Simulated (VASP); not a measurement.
## Ti: relaxation of cell and atoms with LDA

The system is Ti.

```
Ti
1.0
     2.86704    0.00000    0.00000
    -1.43352    2.48293    0.00000
     0.00000    0.00000    4.51987
Ti
2
Direct
  0.33333 0.66667 0.25000
  0.66667 0.33333 0.75000
```

* Program: VASP 6.6.1
* Task: relaxation of cell and atoms
* Functional: LDA
* Potentials or basis: VASP PAW LDA potentials, release 64 (Ti_sv)
* Cutoff: 600 eV
* k mesh: 15 × 15 × 8
* Occupations: gaussian, width 0.1 eV
* Spin: no spin polarisation
* Dipole correction: no
* Further INCAR settings: ALGO = Normal; EDIFF = 1e-06; IBRION = 2; EDIFFG = -0.002; NSW = 100; ISIF = 3

* Relaxed volume: 16.08 Å³/atom
* Relaxed cell: a = 2.864 Å, b = 2.864 Å, c = 4.527 Å, α = 90.00°, β = 90.00°, γ = 120.00°
* Space group after relaxing (to 0.1 Å): P6_3/mmc (No. 194)
* Energy gained by relaxing: 0.0 meV/atom
* Ionic steps: 17
* Pressure after relaxing: 0.0 GPa
* Band gap on the k mesh: zero (bands 12 and 13 overlap by 1.08 eV)

Final structure:
```yaml
crystal:
  lattice:
    - [2.86416, 0.00000, 0.00000]
    - [-1.43208, 2.48043, 0.00000]
    - [0.00000, 0.00000, 4.52693]
  atoms:
    - { symbol: Ti, position: [0.33333, 0.66667, 0.25000] }
    - { symbol: Ti, position: [0.66667, 0.33333, 0.75000] }
```

Levels at points of the mesh, in eV from the Fermi level:
```tsv
k point	band 8	band 9	band 10	band 11	band 12	band 13	band 14	band 15	band 16
(0.00, 0.00, 0.00)	-32.17	-6.31	-2.89	0.77	0.77	0.92	1.12	1.33	1.33
(0.00, 0.00, 0.50)	-32.24	-4.34	-4.34	0.08	0.08	0.66	0.66	0.66	0.66
```

It took 5.6 min on 1 thread of Intel(R) Xeon(R) Platinum 8175M CPU @ 2.50GHz (Skylake/Cascade Lake), with other jobs on the host, peak memory 0.2 GiB.
